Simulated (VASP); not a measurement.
A run of VASP 6.6.1:

The input INCAR:

```
SYSTEM = InP3
ALGO = Normal
EDIFF = 1E-6
ENCUT = 500
GGA_COMPAT = .FALSE.
ISIF = 2
ISMEAR = 0
LASPH = .TRUE.
LCHARG = .FALSE.
LREAL = .FALSE.
LWAVE = .FALSE.
NBANDS = 38
NELM = 120
PREC = Accurate
SIGMA = 0.1
```

File KPOINTS:

```
k-points
0
G
  6 6 6
  0 0 0
```

POSCAR

```
InP3
1.0
    3.6889630207      2.1298237930      3.2456646549
   -3.6889630207      2.1298237930      3.2456646549
    0.0000000000     -4.2596475860      3.2456646549
In P
2 6
Direct
    0.2735775171      0.2735775171      0.2735775171
    0.7264224829      0.7264224829      0.7264224829
    0.7939412175      0.2412820278      0.7939412175
    0.7939412175      0.7939412175      0.2412820278
    0.2412820278      0.7939412175      0.7939412175
    0.2060587825      0.7587179722      0.2060587825
    0.7587179722      0.2060587825      0.2060587825
    0.2060587825      0.2060587825      0.7587179722
```

Potentials or basis: VASP PAW LDA potentials, release 64 (In_d, P).

Launch:

```sh
$ cat potpaw_LDA.64/In_d/POTCAR potpaw_LDA.64/P/POTCAR > POTCAR
$ mpirun -np 1 vasp_std > vasp.out
```

Hardware: 1 thread of Intel Xeon 8481C, on a shared host.

Problem. Estimate the wall time of this run.

Solution. Run time: 2.3 min on 1 thread of Intel Xeon 8481C (shared host), peak memory 0.28 GiB. Counts: scf iterations 13, k points 32.
